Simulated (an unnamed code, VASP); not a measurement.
# ZnSe: VASP beside the unnamed code

The input INCAR:

```
SYSTEM = ZnSe
ALGO = Normal
EDIFF = 1E-7
ENCUT = 520
ISIF = 2
ISMEAR = 0
LASPH = .TRUE.
LCHARG = .FALSE.
LREAL = .FALSE.
LWAVE = .FALSE.
NBANDS = 16
NELM = 100
PREC = Accurate
SIGMA = 0.05
```

File KPOINTS:

```
k-points
0
G
  10 10 10
  0 0 0
```

Contents of POSCAR:

```
ZnSe
1.0
    0.0000000000      2.7459886419      2.7459886419
    2.7459886419      0.0000000000      2.7459886419
    2.7459886419      2.7459886419      0.0000000000
Zn Se
1 1
Direct
    0.0000000000      0.0000000000      0.0000000000
    0.7500000000      0.7500000000      0.7500000000
```

Input for the unnamed code:

```yaml
crystal:
  lattice:
    - [0.0, 2.7459886419, 2.7459886419]
    - [2.7459886419, 0.0, 2.7459886419]
    - [2.7459886419, 2.7459886419, 0.0]
  atoms:
    - { symbol: Zn, position: [0.0, 0.0, 0.0] }
    - { symbol: Se, position: [0.75, 0.75, 0.75] }
basis:
  ecutwfc: 520.0
kpoints:
  mp_grid: { grid: [10, 10, 10] }
hamiltonian:
  xc: lda
  pseudopotentials: { kind: paw, paw: { folder: soft_1 } }
scf:
  occupations: { method: gaussian, width: 0.05 }
output:
  forces: true
  stress: true
  eigenvalues: true
```

Alike in both runs: task single point; functional LDA; k mesh 10 × 10 × 10; occupations gaussian, width 0.05 eV; no spin polarisation.

```csv
,VASP,unnamed code
version,VASP 6.6.1,unnamed code
potentials or method,"VASP PAW LDA potentials, release 64 (Zn, Se), cutoff 520 eV","scalar-relativistic, plane waves, PAW"
valence electrons in the cell,18,28
```

The unnamed code gave:

| Item | Value |
| --- | --- |
| gap on the k mesh at the Fermi level (eV) | 1.42 |
| least direct gap on the mesh (eV) | 1.42 |
| pressure (GPa) | 3.2 |

Problem. Estimate VASP's values.

Solution. gap on the k mesh at the Fermi level (eV): 1.47; least direct gap on the mesh (eV): 1.47; pressure (GPa): 3.7.

LDA's correlation is that of Perdew and Zunger in VASP and of Perdew and Wang (1992) in the unnamed code. VASP's potentials hold 18 valence electrons a cell and the unnamed code's 28, so a difference there can come from the potentials and not from the codes.

Time and hardware:

- unnamed code: 2.6 s of wall time on 1 thread of an Intel Xeon 6975P-C (Granite Rapids), started by `dft run input.yaml --threads 1 --pin off --max-ram 2048MiB --backend cpu --events-out ev --progress --plain --runs-dir out`.

Each time is that of a single run on a host shared with other jobs, which can slow it. A time includes anything else that the run computed. The unnamed code was a development build. These times show the scale of the cost.
